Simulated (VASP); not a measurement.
Here is a VASP 6.6.1 calculation.

File INCAR:

```
PREC     = Accurate       # precision mode
ENCUT    = 520            # plane-wave cutoff, eV
EDIFF    = 1E-6           # SCF threshold, eV
ISMEAR   = 0              # smearing method
SIGMA    = 0.05           # smearing width, eV
LREAL    = Auto         
LASPH    = T              # aspherical terms in the spheres
NELM     = 120            # most SCF steps
ALGO     = Normal         # electronic algorithm
ISIF     = 2              # what is computed and relaxed
LWAVE    = F              # write WAVECAR
LCHARG   = F              # write CHGCAR
GGA      = PE             # functional
IVDW     = 12             # dispersion correction
NBANDS   = 180            # bands
GGA_COMPAT= F            
KPAR     = 2            
NCORE    = 2
```

File KPOINTS:

```
Automatic mesh
0
Gamma
  2 2 2
```

File POSCAR:

```
Ba7Ti8O24
1.0
    8.0708400000      0.0000000000      0.0000000000
    0.0000000000      8.0708400000      0.0000000000
    0.0000000000      0.0000000000      8.0708400000
Ba Ti O
7 8 24
Direct
    0.0011354456     -0.0009902315     -0.0083537773
    0.3546993869      0.0148073806      0.4887392143
   -0.0152174990      0.5064377438     -0.0008565403
    0.0006364889      0.5128597519      0.5008947024
    0.5067851673      0.0070838971     -0.0029477725
    0.5237184729      0.4988560051      0.0007662152
    0.5084849904      0.5002857199      0.4950357088
    0.2494960871      0.2744461543      0.2267216300
    0.2555295360      0.2800339246      0.7519129360
    0.2590016653      0.7484518340      0.2232324021
    0.2653167452      0.7493311725      0.7514341754
    0.7730244931      0.2433405940      0.2741982247
    0.7685574240      0.2498620961      0.7472076017
    0.7629409083      0.7750044605      0.2529833326
    0.7580431529      0.7736445029      0.7269515936
    0.2392672882      0.2569150175      0.0015813720
    0.0010993899      0.2410864297      0.2574221518
    0.2419294646     -0.0204754400      0.2099931358
    0.2396954964      0.2934731701      0.5182387459
   -0.0028218872      0.2494770061      0.7533220830
    0.2490002280     -0.0208503700      0.7765573348
    0.2490883229      0.7266766532      0.0006052654
   -0.0084676440      0.7455879438      0.2491456899
    0.2397884235      0.4991174401      0.2432290815
    0.2506476401      0.7251453380      0.5185394581
   -0.0146282171      0.7431600676      0.7572699992
    0.2456907831      0.5015402362      0.7741715856
    0.7521229513      0.2426877500     -0.0081156360
    0.4762147434      0.2452389095      0.2535114065
    0.7451919503     -0.0005492613      0.2446506188
    0.7473998989      0.2460566682      0.5006250898
    0.4850762746      0.2511645628      0.7543157837
    0.7444270980     -0.0024120166      0.7505737941
    0.7459865392      0.7501984924      0.0128232006
    0.4905895793      0.7426174971      0.2491300782
    0.7503818686      0.4775853567      0.2528662444
    0.7442573512      0.7451990127      0.4991341670
    0.5002668867      0.7408035595      0.7578461474
    0.7482931145      0.4860140952      0.7455876960
```

Potentials or basis: VASP PAW PBE potentials, release 64 (Ba_sv, Ti_sv, O).

Launch:

```console
$ cat potpaw_PBE.64/Ba_sv/POTCAR potpaw_PBE.64/Ti_sv/POTCAR potpaw_PBE.64/O/POTCAR > POTCAR
$ mpirun -np 4 vasp_std > vasp.out
```

What does it give for the largest force?

3.232 eV/Å.

What does it give for the band gap on the k mesh?

Zero (bands 155 and 156 overlap by 0.25 eV).

What does it give for the pressure?

3.4 GPa.

Stress tensor (GPa, compression positive):
```
 0.57  0.30 -0.11
 0.30  5.47  0.07
-0.11  0.07  4.19
```

Caveat: the k points lie up to 0.39 Å⁻¹ apart; spin-orbit coupling is left out, which moves the levels of the heavy elements; semilocal functionals often make such compounds metallic where correlation or magnetic order opens a gap, which also shifts bond lengths.

The PBE+D3(BJ) single point behind this (39 atoms in its input) took 7.2 min of wall time on 4 MPI ranks of Intel Xeon Platinum 8488C (Sapphire Rapids). The host was shared with other jobs, which can slow a run.
